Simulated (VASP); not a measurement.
# Al3Ru4 (P-43m) in VASP: single point with PBE

Aim: the single point of Al3Ru4 with PBE.

All numbers are computed with VASP 6.6.1; they aren't measurements. Logs are shortened: lines on timing, memory, paths and dates and some standing lists are left out, and cuts for length are marked.

## (1) The cell of the first run

It takes space group P-43m (No. 215, cubic). Conventional cell: a = 5.036 Å, b = 5.036 Å, c = 5.036 Å, α = 90.00°, β = 90.00°, γ = 90.00°. Al (site symmetry -42m) has 4 Ru at 2.44 Å within 3.2 Å. Ru (site symmetry 3m) has 3 Al at 2.44 Å and 3 Ru at 2.61 Å within 3.2 Å.

The cell was generated, and may not be a known phase.

## (2) Single point, PBE

INCAR reads:

```
SYSTEM = Al3Ru4
PREC = Accurate ; ENCUT = 500
EDIFF = 1E-6 ; ISMEAR = 0
SIGMA = 0.2 ; LREAL = .FALSE.
LASPH = .TRUE. ; NELM = 120
ALGO = Normal ; ISIF = 2
LWAVE = .FALSE. ; LCHARG = .FALSE.
GGA = PE ; NBANDS = 42
GGA_COMPAT = .FALSE.
```

KPOINTS reads:

```
regular mesh
0
G
  4 4 4
  0 0 0
```

POSCAR reads:

```
Al3Ru4
1.0
    5.0355688274      0.0000000000      0.0000000000
    0.0000000000      5.0355688274      0.0000000000
    0.0000000000      0.0000000000      5.0355688274
Al Ru
3 4
Direct
    0.0000000000      0.0000000000      0.5000000000
    0.5000000000      0.0000000000      0.0000000000
    0.0000000000      0.5000000000      0.0000000000
    0.6829326510      0.6829326510      0.6829326510
    0.3170673490      0.3170673490      0.6829326510
    0.3170673490      0.6829326510      0.3170673490
    0.6829326510      0.3170673490      0.3170673490
```

Potentials or basis: VASP PAW PBE potentials, release 64 (Al, Ru_pv).

Launch:

```console
> cat potpaw_PBE.64/Al/POTCAR potpaw_PBE.64/Ru_pv/POTCAR > POTCAR
> mpirun -np 1 vasp_std > vasp.out
```

OUTCAR:

```text
SYSTEM = Al3Ru4
   PREC = Accurate
   ENCUT = 500
   EDIFF = 1E-6
   ISMEAR = 0
   LREAL = .FALSE.
   LASPH = .TRUE.
   NELM = 120
   ISIF = 2
   GGA = PE

 ion  position               nearest neighbor table
   1  0.000  0.000  0.500-   4 2.44   5 2.44   6 2.44   7 2.44
   2  0.500  0.000  0.000-   4 2.44   5 2.44   6 2.44   7 2.44
   3  0.000  0.500  0.000-   4 2.44   5 2.44   6 2.44   7 2.44
   4  0.683  0.683  0.683-   1 2.44   2 2.44   3 2.44   5 2.61   6 2.61   7 2.61
   5  0.317  0.317  0.683-   1 2.44   2 2.44   3 2.44   4 2.61   6 2.61   7 2.61
   6  0.317  0.683  0.317-   1 2.44   2 2.44   3 2.44   4 2.61   5 2.61   7 2.61
   7  0.683  0.317  0.317-   1 2.44   2 2.44   3 2.44   4 2.61   5 2.61   6 2.61

  LATTYP: Found a simple cubic cell.
 ALAT       =     5.0355688274

  Lattice vectors:

 A1 = (   5.0355688274,   0.0000000000,   0.0000000000)
 A2 = (   0.0000000000,   5.0355688274,   0.0000000000)
 A3 = (   0.0000000000,   0.0000000000,   5.0355688274)

Analysis of symmetry for initial positions (statically):
=====================================================================
 Subroutine PRICEL returns:
 Original cell was already a primitive cell.

 Routine SETGRP: Setting up the symmetry group for a
 simple cubic supercell.

 Subroutine GETGRP returns: Found 24 space group operations
 (whereof 24 operations were pure point group operations)
 out of a pool of 48 trial point group operations.

The static configuration has the point symmetry T_d .

Analysis of symmetry for dynamics (positions and initial velocities):
=====================================================================
 Subroutine PRICEL returns:
 Original cell was already a primitive cell.

 Routine SETGRP: Setting up the symmetry group for a
 simple cubic supercell.

 Subroutine GETGRP returns: Found 24 space group operations
 (whereof 24 operations were pure point group operations)
 out of a pool of 48 trial point group operations.

The dynamic configuration has the point symmetry T_d .

 Subroutine INISYM returns: Found 24 space group operations
 (whereof 24 operations are pure point group operations),
 and found     1 'primitive' translations

----------------------------------------------------------------------------------------

                                     Primitive cell

[... 87 lines left out ...]
   EDIFFG = 0.1E-04   stopping-criterion for IOM
   NSW    =      0    number of steps for IOM
   IBRION =     -1    ionic relax: 0-MD 1-quasi-New 2-CG
   NFREE  =      0    steps in history (QN), initial steepest desc. (CG)
   ISIF   =      2    stress and relaxation
   ISYM   =      2    0-nonsym 1-usesym 2-fastsym
   POTIM  = 0.5000    time-step for ionic-motion
   TEBEG  =    0.0;   TEEND  =   0.0 temperature during run
   PSTRESS=    0.0 pullay stress
   NELECT =      65.0000    total number of electrons
   NUPDOWN=      -1.0000    fix difference up-down
   EMIN   =  10.00;   EMAX   =-10.00  energy-range for DOS
   EFERMI =   0.00;   METHOD = LEGACY
   ISMEAR =     0;   SIGMA  =   0.20  broadening in eV -4-tet -1-fermi 0-gaus
   EFERMI_NEDOS =   21; number of points for ismear=-14 and -15
   IALGO  =     38    algorithm
   IMIX   =      4    mixing-type and parameters
     AMIX     =   0.40;   BMIX     =  1.00
     AMIX_MAG =   1.60;   BMIX_MAG =  1.00
  volume/ion in A,a.u.               =      18.24       123.10
  Fermi-wavevector in a.u.,A,eV,Ry     =   1.307166  2.470186 23.248043  1.708683
  Thomas-Fermi vector in A             =   2.437919
   LORBIT       =      0    0 simple, 1 ext, 2 COOP (PROOUT), +10 PAW based schemes
   GGA     = PE    functional components
   LHFCALC =     F    Hartree Fock is set to
   AEXX    =    0.0000 exact exchange contribution
   IVDW    =     0    specifies the selected vdW correction
   LEPSILON=     F    determine dielectric tensor
   LRPA    =     F    only Hartree local field effects (RPA)
 non-spin polarized calculation
 Gauss-broadening in eV      SIGMA  =   0.20
  energy-cutoff  :      500.00
  volume of cell :      127.69
 maximum number of plane-waves:      3250
 NGX is ok and might be reduce to    40

 number of electron      64.9999994 magnetization

 Free energy of the ion-electron system (eV)
  ---------------------------------------------------
  ext. energy  EPLUGINS =         0.00000000
  ---------------------------------------------------
  free energy    TOTEN  =       -42.03371743 eV

  energy without entropy =      -41.66659963  energy(sigma->0) =      -41.85015853

 E-fermi :   7.1316     XC(G=0): -11.0174

 val. band max:        7.1267454332   @ k =   0.2500   0.0000   0.0000
 cond. band min:       7.1365300762   @ k =   0.5000   0.5000   0.0000
 fundamental gap:      0.0097846430
 Fermi energy:         7.1316197880

 k-point     1 :       0.0000    0.0000    0.0000
  band No.  band energies     occupation
      1     -35.2791      2.00000
      2     -35.0226      2.00000
      3     -35.0226      2.00000
      4     -35.0226      2.00000
      5     -34.9750      2.00000
      6     -34.9750      2.00000
[... 439 lines left out ...]
     41      14.3549      0.00000
     42      14.3549      0.00000

------------------------ aborting loop because EDIFF is reached ----------------------------------------

  FORCE on cell =-STRESS in cart. coord.  units (eV):
  Direction    XX          YY          ZZ          XY          YZ          ZX
  --------------------------------------------------------------------------------------
  -------------------------------------------------------------------------------------
  Total        0.1630796      0.1630796      0.1630796      0.0000000      0.0000000      0.0000000
  in kB        2.0462773      2.0462773      2.0462773      0.0000000      0.0000000      0.0000000
  external PRESSURE =       2.0462773 kB  Pullay stress =       0.0000000 kB

 VOLUME and BASIS-vectors are now :
 -----------------------------------------------------------------------------
  energy-cutoff  :      500.00
  volume of cell :      127.69
      direct lattice vectors                 reciprocal lattice vectors
     5.035568827  0.000000000  0.000000000     0.198587297  0.000000000  0.000000000
     0.000000000  5.035568827  0.000000000     0.000000000  0.198587297  0.000000000
     0.000000000  0.000000000  5.035568827     0.000000000  0.000000000  0.198587297

 POSITION                                       TOTAL-FORCE (eV/Angst)
 -----------------------------------------------------------------------------------
      0.00000      0.00000      2.51778         0.000000      0.000000      0.000000
      2.51778      0.00000      0.00000         0.000000      0.000000     -0.000000
      0.00000      2.51778      0.00000         0.000000     -0.000000      0.000000
      3.43895      3.43895      3.43895        -0.014372     -0.014372     -0.014372
      1.59661      1.59661      3.43895         0.014372      0.014372     -0.014372
      1.59661      3.43895      1.59661         0.014372     -0.014372      0.014372
      3.43895      1.59661      1.59661        -0.014372      0.014372      0.014372
 -----------------------------------------------------------------------------------
    total drift:                               -0.000000     -0.000000      0.000000

  FREE ENERGIE OF THE ION-ELECTRON SYSTEM (eV)
  ---------------------------------------------------
  free  energy   TOTEN  =       -42.0337174295 eV

  energy  without entropy=      -41.6665996334  energy(sigma->0) =      -41.85015853
```

It took 73 s on 1 thread of Intel Xeon 8481C, shared host; peak memory 0.25 GiB.

What came out:

* Free energy: -42.0337 eV
* Pressure: 0.2 GPa
* Largest force: 0.025 eV/Å
* Band gap on the k mesh: zero (an odd number of electrons rules out a gap without spin polarisation)

Forces on the atoms (eV/Å):
```
Al   0.000  0.000  0.000
Al   0.000  0.000  0.000
Al   0.000  0.000  0.000
Ru  -0.014 -0.014 -0.014
Ru   0.014  0.014 -0.014
Ru   0.014 -0.014  0.014
Ru  -0.014  0.014  0.014
```

Levels at points of the mesh, in eV from the Fermi level:
```tsv
k point	band 29	band 30	band 31	band 32	band 33	band 34	band 35	band 36	band 37	band 38
(0.00, 0.00, 0.00)	-0.40	-0.40	0.08	0.08	0.08	0.14	0.55	0.55	0.91	0.91
(0.50, 0.00, 0.00)	-0.80	-0.80	-0.21	-0.07	-0.04	-0.04	1.00	1.00	1.52	2.29
(0.50, 0.50, 0.00)	-0.33	-0.33	-0.15	0.00	0.06	0.06	0.17	0.21	1.75	2.44
(0.50, 0.50, 0.50)	-0.21	-0.21	-0.21	-0.05	-0.05	-0.05	0.03	0.03	0.08	0.21
```
